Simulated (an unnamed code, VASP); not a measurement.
InGa3As4 in VASP and in the unnamed code

```
Ga In As
1.0
     6.77337   -2.04146    0.00320
     6.77337    2.04146    0.00320
    -1.22823    0.00000    6.97761
Ga In As
3 1 4
Direct
  0.99758 0.99758 0.99462
  0.50237 0.50237 0.50539
  0.25047 0.25047 0.74980
  0.74923 0.74923 0.24929
  0.55220 0.55220 0.18399
  0.06549 0.06549 0.68874
  0.81363 0.81363 0.92308
  0.31904 0.31904 0.45511
```

Alike in both runs: task single point; functional PBE; k mesh 6 × 6 × 4; occupations fermi-dirac, width 0.02 eV; no spin polarisation.

```csv
,VASP,unnamed code
version,VASP 6.6.1,unnamed code
potentials or method,"VASP PAW PBE potentials, release 64 (Ga_d, In_d, As)","plane waves, PAW"
plane-wave cutoff (eV),520,420
valence electrons in the cell,72,112
```

|  | VASP | unnamed code | unnamed code less VASP |
| --- | --- | --- | --- |
| pressure (GPa) | 2.7 | 2.5 | -0.15 |
| rms of the force components (eV/Å) | 0.017 | 0.016 | -0.0009 |

Atom by atom the forces differ by 0.002 eV/Å (rms over components). VASP's potentials hold 72 valence electrons a cell and the unnamed code's 112, so a difference there can come from the potentials and not from the codes.

How long it took:

- unnamed code: 28 s of wall time on 4 threads of an Arm Neoverse V2, started by `dft run input.yaml --threads 4 --pin off --max-ram 6451MiB --backend cpu --events-out ev --progress --plain --runs-dir out`.

Each time is that of a single run on a host shared with other jobs, which can slow it. A run may also have computed things that aren't shown. The unnamed code was a development build. These times show the scale of the cost.
